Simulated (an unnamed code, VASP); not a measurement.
## One calculation of HPt16, two programs

```
Pt H
1.0
    -3.96955    3.96955    3.96955
     3.96955   -3.96955    3.96955
     3.96955    3.96955   -3.96955
Pt H
16 1
Direct
  0.99959 0.98524 0.99979
  0.99961 0.24949 0.73557
  0.99961 0.50096 0.49849
  0.99963 0.74820 0.25128
  0.24684 0.99804 0.74833
  0.25107 0.24950 0.49849
  0.26383 0.51370 0.26400
  0.25108 0.74819 0.99979
  0.50091 0.00226 0.50110
  0.49829 0.24948 0.25125
  0.49831 0.50098 0.99978
  0.50091 0.75080 0.75255
  0.74814 0.99803 0.24702
  0.73538 0.24951 0.99981
  0.74814 0.49671 0.74832
  0.75237 0.75079 0.50109
  0.99956 0.24942 0.99977
```

Alike in both runs: task single point; functional PBEsol; k mesh 3 × 3 × 3; occupations methfessel-paxton of order 1, width 0.1 eV; no spin polarisation.

```csv
,VASP,unnamed code
version,VASP 6.6.1,unnamed code
potentials or method,"VASP PAW PBE potentials, release 64 (Pt, H)",plane-wave PAW DFT
plane-wave cutoff (eV),400,420
valence electrons in the cell,161,289
```

```tsv
	VASP	unnamed code	unnamed code less VASP
rms of the force components (eV/Å)	0.030	0.023	-0.0061
```

VASP's potentials were made for PBE, not for PBEsol, and the unnamed code warns of the same on its side. Atom by atom the forces differ by 0.006 eV/Å (rms over components). With one functional, cell and mesh, what is left measures potentials, basis and numerics. VASP's potentials hold 161 valence electrons a cell and the unnamed code's 289, so a difference there can come from the potentials and not from the codes.

The k mesh is coarse, so the values compare programs but aren't converged. Spin-orbit coupling is off throughout.

Run times:

- unnamed code: 10 s of wall time on 1 NVIDIA H100 GPU, with 2 threads of an AMD EPYC 7R13 (Zen 3).

Each time is that of a single run on a shared host, so it is rough. A time includes anything else that the run computed. The unnamed code was a development build.
